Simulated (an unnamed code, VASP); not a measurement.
# One calculation of Mg7Te, two programs

INCAR

```
PREC = Accurate ; ENCUT = 600
EDIFF = 1E-6 ; ISMEAR = 0
SIGMA = 0.2 ; LREAL = F
LASPH = T ; NELM = 80
ALGO = Normal ; ISIF = 3
LWAVE = F ; LCHARG = F
GGA = PE ; IBRION = 2
NSW = 36 ; EDIFFG = -0.08
```

KPOINTS

```
regular mesh
0
Gamma
  3 3 4
```

File POSCAR:

```
Mg7Te
1.0
    5.9300000000      0.0000000000      0.0000000000
   -2.9650000000      5.1355306400      0.0000000000
    0.0000000000      0.0000000000      4.8100000000
Mg Te
7 1
Direct
    0.5000000000      0.0000000000      0.0000000000
    0.6666000000      0.8333000000      0.5000000000
    0.6666666700      0.3333333300      0.5000000000
    0.0000000000      0.5000000000      0.0000000000
    0.1667000000      0.8333000000      0.5000000000
    0.1667000000      0.3334000000      0.5000000000
    0.5000000000      0.5000000000      0.0000000000
    0.0000000000      0.0000000000      0.0000000000
```

Input for the unnamed code:

```yaml
crystal:
  lattice:
    - [5.93, 0.0, 0.0]
    - [-2.965, 5.13553064, 0.0]
    - [0.0, 0.0, 4.81]
  atoms:
    - { symbol: Mg, position: [0.5, 0.0, 0.0] }
    - { symbol: Mg, position: [0.6666, 0.8333, 0.5] }
    - { symbol: Mg, position: [0.66666667, 0.33333333, 0.5] }
    - { symbol: Mg, position: [0.0, 0.5, 0.0] }
    - { symbol: Mg, position: [0.1667, 0.8333, 0.5] }
    - { symbol: Mg, position: [0.1667, 0.3334, 0.5] }
    - { symbol: Mg, position: [0.5, 0.5, 0.0] }
    - { symbol: Te, position: [0.0, 0.0, 0.0] }
basis:
  ecutwfc: 420
kpoints:
  mp_grid: { grid: [3, 3, 4] }
hamiltonian:
  xc: pbe
scf:
  occupations: { method: gaussian, width: 0.2 }
  lower_state_search: "off"
output:
  forces: true
  stress: true
  eigenvalues: true
relax:
  adjacent_minimum: "off"
  f_tol: 0.08
  max_steps: 16
  cell: { stress_tol: 0.8 }
```

Alike in both runs: task relaxation of cell and atoms; functional PBE; k mesh 3 × 3 × 4; occupations gaussian, width 0.2 eV; no spin polarisation.

|  | VASP | unnamed code |
| --- | --- | --- |
| version | VASP 6.6.1 | unnamed code |
| potentials or method | VASP PAW PBE potentials, release 64 (Mg, Te), cutoff 600 eV | scalar-relativistic, plane waves, PAW |
| valence electrons in the cell | 20 | 86 |

```csv
,VASP,unnamed code,unnamed code less VASP
"gap on the k mesh at the Fermi level, each at its own relaxed structure (eV)",none,none,-
relaxed volume (Å³/atom),23.77,23.87,+0.104
relaxed length of the cell vector where the two differ most in proportion (Å),6.267,6.280,+0.0134
```

A gap of «none» marks a metal or a gap that the smearing closes. VASP's potentials hold 20 valence electrons a cell and the unnamed code's 86, so a difference there can come from the potentials and not from the codes.

The k mesh is coarse, so the values compare programs but aren't converged. Spin-orbit coupling is off throughout. Noted on VASP's run: the volume moved by over 15 %.

Time and hardware:

|  | unnamed code | VASP |
| --- | --- | --- |
| wall time | 24 s | not given |
| run on | 1 thread | 1 core |
| processor | Intel Xeon 6975P-C (Granite Rapids) | Intel Xeon 8259CL |
| launch command | `dft run input.yaml --threads 1 --pin off --max-ram 2560MiB --backend cpu --events-out ev --progress --plain --runs-dir out` | `mpirun -np 1 vasp_std > vasp.out` |

Each time is that of a single run on a shared host, so it is rough. The unnamed code's time covers its whole relaxation, of 7 steps. The unnamed code was a development build.
